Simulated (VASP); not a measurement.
# Mg (Fm-3m) in VASP: a series of runs, part 2 of 2

VASP 6.6.1. The steps go on from the part before.

## 3. Single point, LDA

INCAR reads:

```
SYSTEM = Mg
  PREC = Accurate
  ENCUT = 600
  EDIFF = 1E-6
  ISMEAR = -1
  SIGMA = 0.05
  LREAL = .False.
  LASPH = .True.
  NELM = 120
  ALGO = Normal
  ISIF = 2
  LWAVE = .False.
  LCHARG = .False.
  NBANDS = 7
  GGA_COMPAT = .False.
```

KPOINTS reads:

```
regular mesh
0
Gamma
  16 16 16
  0 0 0
```

POSCAR reads:

```
Mg
1.0
    0.0000000000      2.2164650496      2.2164650496
    2.2164650496      0.0000000000      2.2164650496
    2.2164650496      2.2164650496      0.0000000000
Mg
1
Direct
    0.0000000000      0.0000000000      0.0000000000
```

Potentials or basis: VASP PAW LDA potentials, release 64 (Mg).

Started as:

```console
cat potpaw_LDA.64/Mg/POTCAR > POTCAR
mpirun -np 1 vasp_std > vasp.out
```

OUTCAR:

```text
SYSTEM = Mg
   PREC = Accurate
   ENCUT = 600
   EDIFF = 1E-6
   ISMEAR = -1
   LREAL = .False.
   LASPH = .True.
   NELM = 120
   ISIF = 2

 ion  position               nearest neighbor table
   1  0.000  0.000  0.000-

  LATTYP: Found a face centered cubic cell.
 ALAT       =     4.4329300992

  Lattice vectors:

 A1 = (   0.0000000000,   2.2164650496,   2.2164650496)
 A2 = (   2.2164650496,   0.0000000000,   2.2164650496)
 A3 = (   2.2164650496,   2.2164650496,   0.0000000000)

Analysis of symmetry for initial positions (statically):
=====================================================================
 Subroutine PRICEL returns:
 Original cell was already a primitive cell.

 Routine SETGRP: Setting up the symmetry group for a
 face centered cubic supercell.

 Subroutine GETGRP returns: Found 48 space group operations
 (whereof 48 operations were pure point group operations)
 out of a pool of 48 trial point group operations.

The static configuration has the point symmetry O_h .

Analysis of symmetry for dynamics (positions and initial velocities):
=====================================================================
 Subroutine PRICEL returns:
 Original cell was already a primitive cell.

 Routine SETGRP: Setting up the symmetry group for a
 face centered cubic supercell.

 Subroutine GETGRP returns: Found 48 space group operations
 (whereof 48 operations were pure point group operations)
 out of a pool of 48 trial point group operations.

The dynamic configuration has the point symmetry O_h .

 Subroutine INISYM returns: Found 48 space group operations
 (whereof 48 operations are pure point group operations),
 and found     1 'primitive' translations

----------------------------------------------------------------------------------------

                                     Primitive cell

  volume of cell :      21.7777

  direct lattice vectors                    reciprocal lattice vectors
     0.000000000  2.216465050  2.216465050    -0.225584428  0.225584428  0.225584428
     2.216465050  0.000000000  2.216465050     0.225584428 -0.225584428  0.225584428
     2.216465050  2.216465050  0.000000000     0.225584428  0.225584428 -0.225584428

  length of vectors
     3.134554934  3.134554934  3.134554934     0.390723690  0.390723690  0.390723690

  position of ions in fractional coordinates (direct lattice)
     0.000000000  0.000000000  0.000000000

  ion indices of the primitive-cell ions
   primitive index   ion index
                 1           1

----------------------------------------------------------------------------------------

 KPOINTS: regular mesh

Automatic generation of k-mesh.
 Grid dimensions read from file:
 generate k-points for:   16   16   16

 Generating k-lattice:

  Cartesian coordinates                     Fractional coordinates (reciprocal lattice)
    -0.014099027  0.014099027  0.014099027     0.062500000  0.000000000  0.000000000
     0.014099027 -0.014099027  0.014099027     0.000000000  0.062500000  0.000000000
     0.014099027  0.014099027 -0.014099027     0.000000000  0.000000000  0.062500000

  Length of vectors
     0.024420231  0.024420231  0.024420231

  Shift w.r.t. Gamma in fractional coordinates (k-lattice)
     0.000000000  0.000000000  0.000000000

 Subroutine IBZKPT returns following result:
 ===========================================

 Found    145 irreducible k-points:

 Following reciprocal coordinates:
            Coordinates               Weight
  0.000000  0.000000  0.000000      1.000000
  0.062500  0.000000  0.000000      8.000000
  0.125000  0.000000  0.000000      8.000000
  0.187500  0.000000  0.000000      8.000000
  0.250000  0.000000  0.000000      8.000000
  0.312500  0.000000  0.000000      8.000000
[... 16 lines left out ...]
 -0.125000  0.062500  0.000000     24.000000
 -0.062500  0.062500  0.000000     12.000000
 [... further k-points ...]
   k-points           NKPTS =    145   k-points in BZ     NKDIM =    145   number of bands    NBANDS=      7
   number of dos      NEDOS =    301   number of ions     NIONS =      1
   total plane-waves  NPLWV =  21952
   dimension x,y,z NGX =    28 NGY =   28 NGZ =   28
   dimension x,y,z NGXF=    56 NGYF=   56 NGZF=   56
   ions per type =               1
   NGX,Y,Z   is equivalent  to a cutoff of  14.85, 14.85, 14.85 a.u.
   NGXF,Y,Z  is equivalent  to a cutoff of  29.70, 29.70, 29.70 a.u.
 SYSTEM =  Mg
   PREC   = accura    normal or accurate (medium, high low for compatibility)
   ISTART =      0    job   : 0-new  1-cont  2-samecut
   ICHARG =      2    charge: 1-file 2-atom 10-const
   ISPIN  =      1    spin polarized calculation?
   LNONCOLLINEAR =      F non collinear calculations
   LSORBIT =      F    spin-orbit coupling
   LASPH  =      T    aspherical Exc in radial PAW
   ENCUT  =  600.0 eV  44.10 Ry    6.64 a.u.   6.26  6.26  6.26*2*pi/ulx,y,z
   NELM   =    120;   NELMIN=  2; NELMDL= -5     # of ELM steps
   EDIFF  = 0.1E-05   stopping-criterion for ELM
   LREAL  =      F    real-space projection
   EDIFFG = 0.1E-04   stopping-criterion for IOM
   NSW    =      0    number of steps for IOM
   IBRION =     -1    ionic relax: 0-MD 1-quasi-New 2-CG
   NFREE  =      0    steps in history (QN), initial steepest desc. (CG)
   ISIF   =      2    stress and relaxation
   ISYM   =      2    0-nonsym 1-usesym 2-fastsym
   POTIM  = 0.5000    time-step for ionic-motion
   TEBEG  =    0.0;   TEEND  =   0.0 temperature during run
   PSTRESS=    0.0 pullay stress
   NELECT =       2.0000    total number of electrons
   NUPDOWN=      -1.0000    fix difference up-down
   EMIN   =  10.00;   EMAX   =-10.00  energy-range for DOS
   EFERMI =   0.00;   METHOD = LEGACY
   ISMEAR =    -1;   SIGMA  =   0.05  broadening in eV -4-tet -1-fermi 0-gaus
   EFERMI_NEDOS =   21; number of points for ismear=-14 and -15
   IALGO  =     38    algorithm
   IMIX   =      4    mixing-type and parameters
     AMIX     =   0.40;   BMIX     =  1.00
     AMIX_MAG =   1.60;   BMIX_MAG =  1.00
  volume/ion in A,a.u.               =      21.78       146.96
  Fermi-wavevector in a.u.,A,eV,Ry     =   0.738608  1.395767  7.422544  0.545542
  Thomas-Fermi vector in A             =   1.832571
   LORBIT       =      0    0 simple, 1 ext, 2 COOP (PROOUT), +10 PAW based schemes
   GGA     = CA    functional components
   LHFCALC =     F    Hartree Fock is set to
   AEXX    =    0.0000 exact exchange contribution
   IVDW    =     0    specifies the selected vdW correction
   LEPSILON=     F    determine dielectric tensor
   LRPA    =     F    only Hartree local field effects (RPA)
 non-spin polarized calculation
  energy-cutoff  :      600.00
  volume of cell :       21.78
 maximum number of plane-waves:       745
 NGX is ok and might be reduce to    28

 number of electron       2.0000000 magnetization

 Free energy of the ion-electron system (eV)
  ---------------------------------------------------
  ext. energy  EPLUGINS =         0.00000000
  ---------------------------------------------------
  free energy    TOTEN  =        -1.79667124 eV

  energy without entropy =       -1.79238559  energy(sigma->0) =       -1.79452841

 E-fermi :   2.7239     XC(G=0):  -8.8517

 val. band max:        2.7230464291   @ k =  -0.3750   0.4375   0.1250
 cond. band min:       2.7559751444   @ k =  -0.3125   0.3750   0.1250
 fundamental gap:      0.0329287153
 Fermi energy:         2.7238638632

 k-point     1 :       0.0000    0.0000    0.0000
  band No.  band energies     occupation
      1      -4.4013      2.00000
      2      15.3654      0.00000
      3      15.3654      0.00000
      4      15.3654      0.00000
      5      17.4524      0.00000
      6      17.4524      0.00000
      7      17.4524      0.00000
[... 221 lines left out ...]
 k-point    24 :      -0.0625    0.0625    0.0000
  band No.  band energies     occupation
      1      -4.1618      2.00000
      2      13.0291      0.00000
      3      13.8672      0.00000
      4      15.5978      0.00000
      5      17.6203      0.00000
      6      17.8466      0.00000
      7      18.4249      0.00000

 [... further k-points ...]

------------------------ aborting loop because EDIFF is reached ----------------------------------------

  FORCE on cell =-STRESS in cart. coord.  units (eV):
  Direction    XX          YY          ZZ          XY          YZ          ZX
  --------------------------------------------------------------------------------------
  -------------------------------------------------------------------------------------
  Total       -0.0437611     -0.0437611     -0.0437611      0.0000000      0.0000000      0.0000000
  in kB       -3.2194798     -3.2194798     -3.2194798      0.0000000      0.0000000      0.0000000
  external PRESSURE =      -3.2194798 kB  Pullay stress =       0.0000000 kB

 VOLUME and BASIS-vectors are now :
 -----------------------------------------------------------------------------
  energy-cutoff  :      600.00
  volume of cell :       21.78
      direct lattice vectors                 reciprocal lattice vectors
     0.000000000  2.216465050  2.216465050    -0.225584428  0.225584428  0.225584428
     2.216465050  0.000000000  2.216465050     0.225584428 -0.225584428  0.225584428
     2.216465050  2.216465050  0.000000000     0.225584428  0.225584428 -0.225584428

 POSITION                                       TOTAL-FORCE (eV/Angst)
 -----------------------------------------------------------------------------------
      0.00000      0.00000      0.00000         0.000000      0.000000      0.000000
 -----------------------------------------------------------------------------------
    total drift:                                0.000000     -0.000000     -0.000000

  FREE ENERGIE OF THE ION-ELECTRON SYSTEM (eV)
  ---------------------------------------------------
  free  energy   TOTEN  =        -1.7966712371 eV

  energy  without entropy=       -1.7923855879  energy(sigma->0) =       -1.79452841
```

Wall time 21 s (1 thread of Intel Xeon Platinum 8375C at 2.90GHz (Ice Lake), shared host); peak memory 0.15 GiB.

What came out:

* Free energy: -1.7967 eV
* Pressure: -0.3 GPa
* Band gap on the k mesh: zero (bands 1 and 2 overlap by 2.80 eV)

Levels at points of the mesh, in eV from the Fermi level:
```tsv
k point	band 1	band 2	band 3	band 4	band 5	band 6
(0.00, 0.00, 0.00)	-7.13	12.64	12.64	12.64	14.73	14.73
(0.50, 0.00, 0.00)	-1.75	-1.31	11.54	11.54	12.45	12.45
(0.50, 0.50, 0.00)	-0.21	0.83	6.23	7.17	7.17	10.16
```

## 4. Single point, LDA, non-collinear spin, zero start, spin-orbit coupling

This run uses another cell than the first one, of 17.42 Å³/atom.

INCAR reads:

```
SYSTEM = Mg
  PREC = Accurate
  ENCUT = 600
  EDIFF = 1E-6
  ISMEAR = -1
  SIGMA = 0.05
  LREAL = .False.
  LASPH = .True.
  NELM = 200
  ALGO = Normal
  ISIF = 2
  LWAVE = .False.
  LCHARG = .True.
  MAGMOM = 0 0 0
  LORBIT = 11
  LSORBIT = .True.
  GGA_COMPAT = .False.
  LORBMOM = .True.
  GGA = CA
  LVHAR = .True.
  NBANDS = 13
```

KPOINTS reads:

```
Automatic mesh
0
Gamma
  16 16 16
  0 0 0
```

POSCAR reads:

```
Mg
1.0
    0.0000000000      2.0575838848      2.0575838848
    2.0575838848      0.0000000000      2.0575838848
    2.0575838848      2.0575838848      0.0000000000
Mg
1
Direct
    0.0000000000      0.0000000000      0.0000000000
```

Potentials or basis: VASP PAW LDA potentials, release 64 (Mg).

Started as:

```console
cat potpaw_LDA.64/Mg/POTCAR > POTCAR
mpirun -np 1 vasp_ncl > vasp.out
```

OUTCAR:

```text
SYSTEM = Mg
   PREC = Accurate
   ENCUT = 600
   EDIFF = 1E-6
   ISMEAR = -1
   LREAL = .False.
   LASPH = .True.
   NELM = 200
   ISIF = 2
   LORBIT = 11
   LSORBIT = .True.
   GGA = CA

 ion  position               nearest neighbor table
   1  0.000  0.000  0.000-

  LATTYP: Found a face centered cubic cell.
 ALAT       =     4.1151677696

  Lattice vectors:

 A1 = (   0.0000000000,   2.0575838848,   2.0575838848)
 A2 = (   2.0575838848,   0.0000000000,   2.0575838848)
 A3 = (   2.0575838848,   2.0575838848,   0.0000000000)

Analysis of symmetry for initial positions (statically):
=====================================================================
 Subroutine PRICEL returns:
 Original cell was already a primitive cell.

 Routine SETGRP: Setting up the symmetry group for a
 face centered cubic supercell.

 Subroutine GETGRP returns: Found 48 space group operations
 (whereof 48 operations were pure point group operations)
 out of a pool of 48 trial point group operations.

The static configuration has the point symmetry O_h .

Analysis of symmetry for dynamics (positions and initial velocities):
=====================================================================
 Subroutine PRICEL returns:
 Original cell was already a primitive cell.

[... 589 lines left out ...]
  free  energy   TOTEN  =        -1.6532774472 eV

  energy  without entropy=       -1.6492983642  energy(sigma->0) =       -1.65128791

 orbital moment (x)

 # of ion     p       d       tot
 ----------------------------------------
  1         0.000   0.000   0.000
 ----------------------------------------
            0.000   0.000   0.000

 orbital moment (y)

 # of ion     p       d       tot
 ----------------------------------------
  1         0.000   0.000   0.000
 ----------------------------------------
            0.000   0.000   0.000

 orbital moment (z)

 # of ion     p       d       tot
 ----------------------------------------
  1         0.000  -0.000  -0.000
 ----------------------------------------
            0.000  -0.000  -0.000

 Spin-Orbit-Coupling matrix elements

 Ion:    1  E_soc:     -0.0000519
 l=   1
     0.0000000    -0.0000087    -0.0000087
    -0.0000087     0.0000000    -0.0000087
    -0.0000087    -0.0000087     0.0000000
 l=   2
     0.0000000     0.0000000     0.0000000     0.0000000     0.0000000
     0.0000000     0.0000000     0.0000000     0.0000000     0.0000000
     0.0000000     0.0000000     0.0000000     0.0000000     0.0000000
     0.0000000     0.0000000     0.0000000     0.0000000     0.0000000
     0.0000000     0.0000000     0.0000000     0.0000000     0.0000000
 l=   3
     0.0000000     0.0000000     0.0000000     0.0000000     0.0000000     0.0000000     0.0000000
     0.0000000     0.0000000     0.0000000     0.0000000     0.0000000     0.0000000     0.0000000
     0.0000000     0.0000000     0.0000000     0.0000000     0.0000000     0.0000000     0.0000000
     0.0000000     0.0000000     0.0000000     0.0000000     0.0000000     0.0000000     0.0000000
     0.0000000     0.0000000     0.0000000     0.0000000     0.0000000     0.0000000     0.0000000
     0.0000000     0.0000000     0.0000000     0.0000000     0.0000000     0.0000000     0.0000000
     0.0000000     0.0000000     0.0000000     0.0000000     0.0000000     0.0000000     0.0000000

 total charge

# of ion       s       p       d       tot
------------------------------------------
    1        0.242   0.184   0.021   0.447

 magnetization (x)

# of ion       s       p       d       tot
------------------------------------------
    1       -0.000   0.000   0.000   0.000

 magnetization (y)

# of ion       s       p       d       tot
------------------------------------------
    1        0.000   0.000  -0.000  -0.000

 magnetization (z)

# of ion       s       p       d       tot
------------------------------------------
    1       -0.000  -0.000   0.000  -0.000
```

Run time: 45 s. Hardware: 1 thread of Intel Xeon Platinum 8375C at 2.90GHz (Ice Lake), shared host; peak memory 0.2 GiB.

What came out:

| Quantity | Value |
| --- | --- |
| Free energy | -1.6533 eV |
| Pressure | 13.1 GPa |
| Net moment | 0.00 μB per cell |
| Valence electrons inside the program's atomic spheres | Mg 0.45 |

Moments on the atoms (μB; x, y, z):
```
Mg  0.00 0.00 0.00
```

Caveat: the cell stands under pressure.

The gap in the log of VASP goes by the Fermi energy; the results here count the filled bands.